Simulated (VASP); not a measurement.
# SiGe (P6_3mc) in VASP: notebook

Runs on SiGe. Level: PBEsol. Tasks: single point.

All numbers are computed with VASP 6.6.1; they aren't measurements. Logs are shortened: lines on timing, memory, paths and dates and some standing lists are left out, and cuts for length are marked.

## (1) The cell of the first run

It takes space group P6_3mc (No. 186, hexagonal). Conventional cell: a = 3.862 Å, b = 3.862 Å, c = 6.482 Å, α = 90.00°, β = 90.00°, γ = 120.00°. Within 3.1 Å of Si (site symmetry 3m) lie 4 Ge at 2.37 to 2.42 Å. Within 3.1 Å of Ge (site symmetry 3m) lie 4 Si at 2.37 to 2.42 Å.

## (2) Single point, PBEsol (biaxial strain in the a-b plane: -1.0 %)

Contents of INCAR:

```
SYSTEM = SiGe
PREC     = Accurate       ! precision mode
ENCUT    = 520            ! plane-wave cutoff, eV
EDIFF    = 1E-6           ! SCF threshold, eV
ISMEAR   = 0              ! smearing method
SIGMA    = 0.02           ! smearing width, eV
LREAL    = .FALSE.        ! projectors in reciprocal space
LASPH    = .TRUE.         ! aspherical terms in the spheres
NELM     = 60             ! most SCF steps
ALGO     = Normal         ! electronic algorithm
ISIF     = 2              ! what is computed and relaxed
LWAVE    = .FALSE.        ! write WAVECAR
LCHARG   = .FALSE.        ! write CHGCAR
GGA      = PS             ! functional
NBANDS   = 26             ! bands
```

Contents of KPOINTS:

```
Automatic mesh
0
G
  12 12 6
  0 0 0
```

Contents of POSCAR:

```
SiGe
1.0
    3.8615909204      0.0000000000      0.0000000000
   -1.9307954602      3.3442358361      0.0000000000
    0.0000000000      0.0000000000      6.4820531262
Si Ge
2 2
Direct
    0.6666666667      0.3333333333      0.8745463421
    0.3333333333      0.6666666667      0.3745463421
    0.6666666667      0.3333333333      0.5004526579
    0.3333333333      0.6666666667      0.0004526579
```

Potentials or basis: VASP PAW PBE potentials, release 64 (Si, Ge_d).

Command:

```console
> cat potpaw_PBE.64/Si/POTCAR potpaw_PBE.64/Ge_d/POTCAR > POTCAR
> mpirun -np 1 vasp_std > vasp.out
```

OUTCAR:

```text
SYSTEM = SiGe
   PREC = Accurate
   ENCUT = 520
   EDIFF = 1E-6
   ISMEAR = 0
   LREAL = .FALSE.
   LASPH = .TRUE.
   NELM = 60
   ISIF = 2
   GGA = PS

 ion  position               nearest neighbor table
   1  0.667  0.333  0.875-   4 2.37   4 2.37   4 2.37   3 2.42
   2  0.333  0.667  0.375-   3 2.37   3 2.37   3 2.37   4 2.42
   3  0.667  0.333  0.500-   2 2.37   2 2.37   2 2.37   1 2.42
   4  0.333  0.667  0.000-   1 2.37   1 2.37   1 2.37   2 2.42

  LATTYP: Found a hexagonal cell.
 ALAT       =     3.8615909204
 C/A-ratio  =     1.6785965318

  Lattice vectors:

 A1 = (   3.8615909204,   0.0000000000,   0.0000000000)
 A2 = (  -1.9307954602,   3.3442358361,   0.0000000000)
 A3 = (   0.0000000000,   0.0000000000,   6.4820531262)

Analysis of symmetry for initial positions (statically):
=====================================================================
 Subroutine PRICEL returns:
 Original cell was already a primitive cell.

 Routine SETGRP: Setting up the symmetry group for a
 hexagonal supercell.

 Subroutine GETGRP returns: Found 12 space group operations
 (whereof  6 operations were pure point group operations)
 out of a pool of 24 trial point group operations.

The static configuration has the point symmetry C_3v.
 The point group associated with its full space group is C_6v.

Analysis of symmetry for dynamics (positions and initial velocities):
=====================================================================
 Subroutine PRICEL returns:
 Original cell was already a primitive cell.

 Routine SETGRP: Setting up the symmetry group for a
 hexagonal supercell.

 Subroutine GETGRP returns: Found 12 space group operations
 (whereof  6 operations were pure point group operations)
 out of a pool of 24 trial point group operations.

The dynamic configuration has the point symmetry C_3v.
 The point group associated with its full space group is C_6v.

 Subroutine INISYM returns: Found 12 space group operations
 (whereof  6 operations are pure point group operations),
 and found     1 'primitive' translations

----------------------------------------------------------------------------------------

                                     Primitive cell

  volume of cell :      83.7097

  direct lattice vectors                    reciprocal lattice vectors
     3.861590920  0.000000000  0.000000000     0.258960625  0.149510987  0.000000000
    -1.930795460  3.344235836  0.000000000     0.000000000  0.299021974  0.000000000
     0.000000000  0.000000000  6.482053126     0.000000000  0.000000000  0.154272108

  length of vectors
     3.861590920  3.861590920  6.482053126     0.299021974  0.299021974  0.154272108

  position of ions in fractional coordinates (direct lattice)
     0.666666667  0.333333333  0.874546342
     0.333333333  0.666666667  0.374546342
     0.666666667  0.333333333  0.500452658
     0.333333333  0.666666667  0.000452658

  ion indices of the primitive-cell ions
   primitive index   ion index
                 1           1
                 2           2
                 3           3
                 4           4

----------------------------------------------------------------------------------------

 KPOINTS: Automatic mesh

Automatic generation of k-mesh.
 Grid dimensions read from file:
 generate k-points for:   12   12    6

 Generating k-lattice:

  Cartesian coordinates                     Fractional coordinates (reciprocal lattice)
     0.021580052  0.012459249  0.000000000     0.083333333 -0.000000000  0.000000000
     0.000000000  0.024918498  0.000000000     0.000000000  0.083333333  0.000000000
     0.000000000  0.000000000  0.025712018     0.000000000  0.000000000  0.166666667

  Length of vectors
     0.024918498  0.024918498  0.025712018

  Shift w.r.t. Gamma in fractional coordinates (k-lattice)
     0.000000000  0.000000000  0.000000000

 Subroutine IBZKPT returns following result:
 ===========================================

 Found     76 irreducible k-points:

 Following reciprocal coordinates:
            Coordinates               Weight
  0.000000  0.000000  0.000000      1.000000
  0.083333  0.000000  0.000000      6.000000
  0.166667  0.000000  0.000000      6.000000
  0.250000  0.000000  0.000000      6.000000
  0.333333  0.000000  0.000000      6.000000
  0.416667 -0.000000  0.000000      6.000000
[... 16 lines left out ...]
  0.250000  0.000000  0.166667     12.000000
  0.333333  0.000000  0.166667     12.000000
 [... further k-points ...]
   k-points           NKPTS =     76   k-points in BZ     NKDIM =     76   number of bands    NBANDS=     26
   number of dos      NEDOS =    301   number of ions     NIONS =      4
   total plane-waves  NPLWV =  43200
   dimension x,y,z NGX =    30 NGY =   30 NGZ =   48
   dimension x,y,z NGXF=    60 NGYF=   60 NGZF=   96
   ions per type =               2   2
   NGX,Y,Z   is equivalent  to a cutoff of  12.92, 12.92, 12.31 a.u.
   NGXF,Y,Z  is equivalent  to a cutoff of  25.83, 25.83, 24.62 a.u.
 SYSTEM =  SiGe
   PREC   = accura    normal or accurate (medium, high low for compatibility)
   ISTART =      0    job   : 0-new  1-cont  2-samecut
   ICHARG =      2    charge: 1-file 2-atom 10-const
   ISPIN  =      1    spin polarized calculation?
   LNONCOLLINEAR =      F non collinear calculations
   LSORBIT =      F    spin-orbit coupling
   LASPH  =      T    aspherical Exc in radial PAW
   ENCUT  =  520.0 eV  38.22 Ry    6.18 a.u.   7.18  7.18 12.05*2*pi/ulx,y,z
   NELM   =     60;   NELMIN=  2; NELMDL= -5     # of ELM steps
   EDIFF  = 0.1E-05   stopping-criterion for ELM
   LREAL  =      F    real-space projection
   EDIFFG = 0.1E-04   stopping-criterion for IOM
   NSW    =      0    number of steps for IOM
   IBRION =     -1    ionic relax: 0-MD 1-quasi-New 2-CG
   NFREE  =      0    steps in history (QN), initial steepest desc. (CG)
   ISIF   =      2    stress and relaxation
   ISYM   =      2    0-nonsym 1-usesym 2-fastsym
   POTIM  = 0.5000    time-step for ionic-motion
   TEBEG  =    0.0;   TEEND  =   0.0 temperature during run
   PSTRESS=    0.0 pullay stress
   NELECT =      36.0000    total number of electrons
   NUPDOWN=      -1.0000    fix difference up-down
   EMIN   =  10.00;   EMAX   =-10.00  energy-range for DOS
   EFERMI =   0.00;   METHOD = LEGACY
   ISMEAR =     0;   SIGMA  =   0.02  broadening in eV -4-tet -1-fermi 0-gaus
   EFERMI_NEDOS =   21; number of points for ismear=-14 and -15
   IALGO  =     38    algorithm
   IMIX   =      4    mixing-type and parameters
     AMIX     =   0.40;   BMIX     =  1.00
     AMIX_MAG =   1.60;   BMIX_MAG =  1.00
  volume/ion in A,a.u.               =      20.93       141.23
  Fermi-wavevector in a.u.,A,eV,Ry     =   1.235711  2.335156 20.775863  1.526983
  Thomas-Fermi vector in A             =   2.370350
   LORBIT       =      0    0 simple, 1 ext, 2 COOP (PROOUT), +10 PAW based schemes
   GGA     = PS    functional components
   LHFCALC =     F    Hartree Fock is set to
   AEXX    =    0.0000 exact exchange contribution
   IVDW    =     0    specifies the selected vdW correction
   LEPSILON=     F    determine dielectric tensor
   LRPA    =     F    only Hartree local field effects (RPA)
 non-spin polarized calculation
 Gauss-broadening in eV      SIGMA  =   0.02
  energy-cutoff  :      520.00
  volume of cell :       83.71
 maximum number of plane-waves:      2280
 NGX is ok and might be reduce to    30

 number of electron      35.9999969 magnetization

 Free energy of the ion-electron system (eV)
  ---------------------------------------------------
  ext. energy  EPLUGINS =         0.00000000
  ---------------------------------------------------
  free energy    TOTEN  =       -21.24768706 eV

  energy without entropy =      -21.24768706  energy(sigma->0) =      -21.24768706

 E-fermi :   5.8039     XC(G=0):  -9.9430

 val. band max:        5.7045291030   @ k =   0.0000   0.0000   0.0000
 cond. band min:       6.0644540618   @ k =   0.4167  -0.0000   0.3333
 fundamental gap:      0.3599249587
 Fermi energy:         5.8039103392

 k-point     1 :       0.0000    0.0000    0.0000
  band No.  band energies     occupation
      1     -18.8370      2.00000
      2     -18.8368      2.00000
      3     -18.8344      2.00000
      4     -18.8344      2.00000
      5     -18.8314      2.00000
      6     -18.8314      2.00000
[... 18 lines left out ...]
     25       9.9937      0.00000
     26      12.2352      0.00000

 k-point     2 :       0.0833    0.0000    0.0000
  band No.  band energies     occupation
      1     -18.8369      2.00000
      2     -18.8366      2.00000
      3     -18.8346      2.00000
      4     -18.8340      2.00000
      5     -18.8311      2.00000
      6     -18.8309      2.00000
[... 18 lines left out ...]
     25      10.3173      0.00000
     26      11.6574      0.00000

 k-point     3 :       0.1667    0.0000    0.0000
  band No.  band energies     occupation
      1     -18.8377      2.00000
      2     -18.8355      2.00000
      3     -18.8349      2.00000
      4     -18.8329      2.00000
      5     -18.8301      2.00000
      6     -18.8296      2.00000
[... 18 lines left out ...]
     25      11.0103      0.00000
     26      11.1575      0.00000

 k-point     4 :       0.2500    0.0000    0.0000
  band No.  band energies     occupation
      1     -18.8389      2.00000
      2     -18.8357      2.00000
      3     -18.8338      2.00000
      4     -18.8316      2.00000
      5     -18.8285      2.00000
      6     -18.8278      2.00000
[... 18 lines left out ...]
     25      12.2419      0.00000
     26      12.2825      0.00000
[... 496 lines left out ...]
      1     -18.8376      2.00000
      2     -18.8362      2.00000
      3     -18.8341      2.00000
      4     -18.8327      2.00000
      5     -18.8303      2.00000
      6     -18.8298      2.00000
[... 18 lines left out ...]
     25      10.9492      0.00000
     26      11.2695      0.00000

 k-point    23 :       0.2500    0.0000    0.1667
  band No.  band energies     occupation
      1     -18.8389      2.00000
      2     -18.8365      2.00000
      3     -18.8329      2.00000
      4     -18.8314      2.00000
      5     -18.8287      2.00000
      6     -18.8281      2.00000
[... 18 lines left out ...]
     25      12.0125      0.00000
     26      12.0514      0.00000

 k-point    24 :       0.3333    0.0000    0.1667
  band No.  band energies     occupation
      1     -18.8401      2.00000
      2     -18.8372      2.00000
      3     -18.8315      2.00000
      4     -18.8303      2.00000
      5     -18.8271      2.00000
      6     -18.8264      2.00000
[... 18 lines left out ...]
     25      12.8766      0.00000
     26      13.2042      0.00000

 [... further k-points ...]

------------------------ aborting loop because EDIFF is reached ----------------------------------------

  FORCE on cell =-STRESS in cart. coord.  units (eV):
  Direction    XX          YY          ZZ          XY          YZ          ZX
  --------------------------------------------------------------------------------------
  -------------------------------------------------------------------------------------
  Total        1.1985202      1.1985202     -0.5488660      0.0000000      0.0000000     -0.0000000
  in kB       22.9393011     22.9393011    -10.5051233      0.0000000      0.0000000     -0.0000000
  external PRESSURE =      11.7911597 kB  Pullay stress =       0.0000000 kB

 VOLUME and BASIS-vectors are now :
 -----------------------------------------------------------------------------
  energy-cutoff  :      520.00
  volume of cell :       83.71
      direct lattice vectors                 reciprocal lattice vectors
     3.861590920  0.000000000  0.000000000     0.258960625  0.149510987  0.000000000
    -1.930795460  3.344235836  0.000000000     0.000000000  0.299021974  0.000000000
     0.000000000  0.000000000  6.482053126     0.000000000  0.000000000  0.154272108

 POSITION                                       TOTAL-FORCE (eV/Angst)
 -----------------------------------------------------------------------------------
      1.93080      1.11475      5.66886         0.000000      0.000000     -0.167322
     -0.00000      2.22949      2.42783        -0.000000      0.000000     -0.167322
      1.93080      1.11475      3.24396        -0.000000     -0.000000      0.167322
     -0.00000      2.22949      0.00293        -0.000000      0.000000      0.167322
 -----------------------------------------------------------------------------------
    total drift:                               -0.000000     -0.000000      0.000065

  FREE ENERGIE OF THE ION-ELECTRON SYSTEM (eV)
  ---------------------------------------------------
  free  energy   TOTEN  =       -21.2476870559 eV

  energy  without entropy=      -21.2476870559  energy(sigma->0) =      -21.24768706
```

It took 1.7 min on 1 thread of Intel Xeon Platinum 8375C at 2.90GHz (Ice Lake), shared host; peak memory 0.28 GiB.

Results:

| Quantity | Value |
| --- | --- |
| Free energy | -21.2477 eV |
| Pressure | 1.2 GPa |
| Largest force | 0.167 eV/Å |
| Band gap on the k mesh | 0.36 eV (least direct gap 0.62 eV) |

Forces on the atoms (eV/Å):
```
Si   0.000  0.000 -0.167
Si   0.000  0.000 -0.167
Ge   0.000  0.000  0.167
Ge   0.000  0.000  0.167
```

Stress tensor (GPa, compression positive):
```
 2.29  0.00  0.00
 0.00  2.29  0.00
 0.00  0.00 -1.05
```

Caveat: the cell differs from its parent crystal (biaxial strain in the a-b plane: -1.0 %); semilocal functionals underestimate gaps, and a narrow one can read as zero; the PAW data sets were made with another functional, which shifts forces and pressure a little. A k mesh can miss the band edges.

## (3) Single point, PBEsol

This run uses another cell than the first one, of 21.22 Å³/atom.

Contents of INCAR:

```
SYSTEM = SiGe
  ALGO = Normal
  EDIFF = 1E-7
  ENCUT = 520
  GGA = PS
  ISIF = 2
  ISMEAR = 0
  LASPH = .True.
  LCHARG = .True.
  LELF = .True.
  LREAL = .False.
  LVHAR = .True.
  LWAVE = .False.
  NBANDS = 26
  NELM = 100
  PREC = Accurate
  SIGMA = 0.02
```

Contents of KPOINTS:

```
k-points
0
Gamma
  12 12 6
  0 0 0
```

Contents of POSCAR:

```
SiGe
1.0
    3.9005968893      0.0000000000      0.0000000000
   -1.9502984447      3.3780159961      0.0000000000
    0.0000000000      0.0000000000      6.4433927696
Si Ge
2 2
Direct
    0.6666666667      0.3333333333      0.8745463421
    0.3333333333      0.6666666667      0.3745463421
    0.6666666667      0.3333333333      0.5004526579
    0.3333333333      0.6666666667      0.0004526579
```

Potentials or basis: VASP PAW PBE potentials, release 64 (Si, Ge_d).

Command:

```console
> cat potpaw_PBE.64/Si/POTCAR potpaw_PBE.64/Ge_d/POTCAR > POTCAR
> mpirun -np 1 vasp_std > vasp.out
```

Run time: 1.9 min. Hardware: 1 thread of Intel Xeon Platinum 8375C at 2.90GHz (Ice Lake), shared host; peak memory 0.29 GiB.

The run converged. Its results:

```yaml
Free_energy: -21.2613 eV
Pressure: 0.0 GPa
Band_gap_on_the_k_mesh: 0.35 eV (least direct gap 0.41 eV)
```

Levels at points of the mesh, in eV from the valence-band top:
```
           k point  band 15  band 16  band 17  band 18  band 19  band 20  band 21  band 22
(0.00, 0.00, 0.00)    -1.59    -0.32     0.00     0.00     0.41     1.49     2.03     2.03
(0.50, 0.00, 0.00)    -4.78    -3.18    -3.04    -1.53     0.35     1.97     3.19     3.31
(0.00, 0.00, 0.50)    -0.97    -0.97    -0.97    -0.97     1.21     1.21     3.08     3.08
(0.50, 0.00, 0.50)    -2.61    -2.61    -2.53    -2.53     0.62     0.62     1.77     1.77
```

Caveat: semilocal functionals underestimate gaps, and a narrow one can read as zero; the PAW data sets were made with another functional, which shifts forces and pressure a little.

## (4) Single point, PBEsol

This run uses another cell than the first one, of 21.22 Å³/atom.

Contents of INCAR:

```
  PREC = Accurate
  ENCUT = 520
  EDIFF = 1E-6
  ISMEAR = 0
  SIGMA = 0.02
  LREAL = False
  LASPH = True
  NELM = 80
  ALGO = Normal
  ISIF = 2
  LWAVE = False
  LCHARG = False
  GGA = PS
  NBANDS = 26
```

Contents of KPOINTS:

```
regular mesh
0
Gamma
  12 12 6
```

POSCAR is that of step 3.

Command:

```console
> cat potpaw_PBE.64/Si/POTCAR potpaw_PBE.64/Ge_d/POTCAR > POTCAR
> mpirun -np 1 vasp_std > vasp.out
```

Run time: 1.9 min. Hardware: 1 thread of Intel Xeon Platinum 8375C at 2.90GHz (Ice Lake), shared host; peak memory 0.28 GiB.

Results (log left out):

```
Free energy            : -21.2613 eV
Pressure               : 0.0 GPa
Band gap on the k mesh : 0.35 eV (least direct gap 0.41 eV)
```

Levels at points of the mesh, in eV from the valence-band top:
```
           k point  band 14  band 15  band 16  band 17  band 18  band 19  band 20  band 21  band 22  band 23
(0.00, 0.00, 0.00)    -1.59    -1.59    -0.32     0.00     0.00     0.41     1.49     2.03     2.03     2.66
(0.50, 0.00, 0.00)    -6.41    -4.78    -3.18    -3.04    -1.53     0.35     1.97     3.19     3.31     4.21
(0.00, 0.00, 0.50)    -4.58    -0.97    -0.97    -0.97    -0.97     1.21     1.21     3.08     3.08     3.08
(0.50, 0.00, 0.50)    -7.61    -2.61    -2.61    -2.53    -2.53     0.62     0.62     1.77     1.77     5.78
```

Caveat: semilocal functionals underestimate gaps, and a narrow one can read as zero; the PAW data sets were made with another functional, which shifts forces and pressure a little. A k mesh can miss the band edges.

[end of part 1 of 2]
